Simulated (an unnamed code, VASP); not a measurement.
# C in VASP and in the unnamed code

```
CELL_PARAMETERS angstrom
0.06678 2.12676 3.56176
1.29470 0.00000 3.58479
1.22792 2.12676 0.02302
ATOMIC_POSITIONS crystal
C 0.16670 0.83330 0.16670
C 0.83330 0.16670 0.83330
```

Change from the starting cell: strain +0.0375 x Voigt [0, 0, 0, 0, 1, 0], atoms carried along.

Alike in both runs: task single point; functional r2SCAN; k mesh 14 × 14 × 14; occupations gaussian, width 0.05 eV; no spin polarisation.

|  | VASP | unnamed code |
| --- | --- | --- |
| version | VASP 6.6.1 | unnamed code |
| potentials or method | VASP PAW PBE potentials, release 64 (C) | scalar-relativistic, plane waves, PAW |
| plane-wave cutoff (eV) | 520 | 500 |
| valence electrons in the cell | 8 | 8 |

The unnamed code gave:

| Property | Result |
| --- | --- |
| gap on the k mesh at the Fermi level (eV) | 0.60 |
| least direct gap on the mesh (eV) | 0.76 |
| pressure (GPa) | -0.1 |
| traceless stress, the component that is largest in VASP (GPa) | 0.12 |

Problem. Estimate VASP's values.

Solution. gap on the k mesh at the Fermi level (eV): 0.60; least direct gap on the mesh (eV): 0.76; pressure (GPa): 0.6; traceless stress, the component that is largest in VASP (GPa): -0.63.

VASP's potentials were made for PBE, not for r2SCAN.

Run times:

|  | VASP | unnamed code |
| --- | --- | --- |
| wall time | not given | 12 s |
| run on | 1 core | 1 thread |
| processor | Intel Xeon 6975P-C (Granite Rapids) | Intel Xeon at 2.7 GHz |
| launch command | `mpirun -np 1 vasp_std > vasp.out` | `dft run input.yaml --threads 1 --pin off --max-ram 2560MiB --backend cpu --events-out ev --progress --plain --runs-dir out` |

Each time is that of a single run on a shared host, so it is rough. A run may also have computed things that aren't shown. The unnamed code was a development build. These times show the scale of the cost.
